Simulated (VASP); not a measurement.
Runs of VASP 6.6.1 on Ni. The structure is cubic, space group Fm-3m (No. 225). Conventional cell: a = 3.518 Å, b = 3.518 Å, c = 3.518 Å, α = 90.00°, β = 90.00°, γ = 90.00°. Within 3.3 Å of Ni (site symmetry m-3m) lie 12 Ni at 2.49 Å. 

| level | k mesh | smearing | gap on the mesh (eV) | pressure (GPa) | moment (μB) |
| --- | --- | --- | --- | --- | --- |
| revPBE | 20 × 20 × 20 | methfessel-paxton 0.025 eV | none | 4.1 | 0.63 |
| PBE | 20 × 20 × 20 | gaussian 0.001 eV | none | -0.2 | 0.62 |
| PBE | 20 × 20 × 20 | methfessel-paxton 0.15 eV | none | -0.2 | 0.63 |
| revPBE | 30 × 30 × 30 | methfessel-paxton 0.025 eV | none | (a) | 0.63 |

Alike in all rows: task single point; potentials or basis VASP PAW PBE potentials, release 64 (Ni); spin collinear, ferromagnetic start; cell as given; cutoff (eV) 540.

Estimate the missing entries.

(a) 4.0.

Caveats: the cell stands under pressure (at least some runs); the PAW data sets were made with another functional, which shifts forces and pressure a little (at least some runs).

A gap of «none» marks levels without a gap at the run's occupations.

Wall times: PBE single point (2 runs), 39 s each; revPBE single point (2 runs), 37 s to 1.7 min each. They ran on one MPI rank of Intel Xeon 6975P-C (Granite Rapids). Launch command: `mpirun -np 1 vasp_std > vasp.out`. Each time covers all that its run computed. The hosts were shared with other jobs.
